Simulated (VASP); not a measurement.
The system is Sr.

```
Sr
1.0
    14.00000    0.00000    0.00000
     0.00000   14.40000    0.00000
     0.00000    0.00000   14.80000
Sr
1
Direct
  0.50000 0.50000 0.50000
```

Base run:

* Program: VASP 6.6.1
* Functional: PBE0
* Potentials or basis: VASP PAW PBE potentials, release 64 (Sr_sv)
* Cutoff: 520 eV
* k mesh: 1 × 1 × 1
* Occupations: fermi-dirac, width 0.01 eV
* Spin: collinear spin, zero start
* Starting moments: [0.01] μB

Its results: band gap on the k mesh 3.21 eV; pressure 0.0 GPa; net moment 0.00 μB per cell.

Q: The run is repeated on the same cell with these changes: functional from PBE0 to HSE06. What comes out?

A: Band gap on the k mesh 2.51 eV; pressure 0.0 GPa; net moment 0.00 μB per cell.

Caveats: the PAW data sets were made with another functional, which shifts forces and pressure a little.

A k mesh can miss the band edges.

Wall time of the runs: HSE06 single point, 14 min; PBE0 single point, 20 min. They ran on one MPI rank of Intel Xeon Platinum 8259CL (Skylake/Cascade Lake). The times give a sense of scale, and aren't a controlled comparison. The hosts were shared with other jobs.
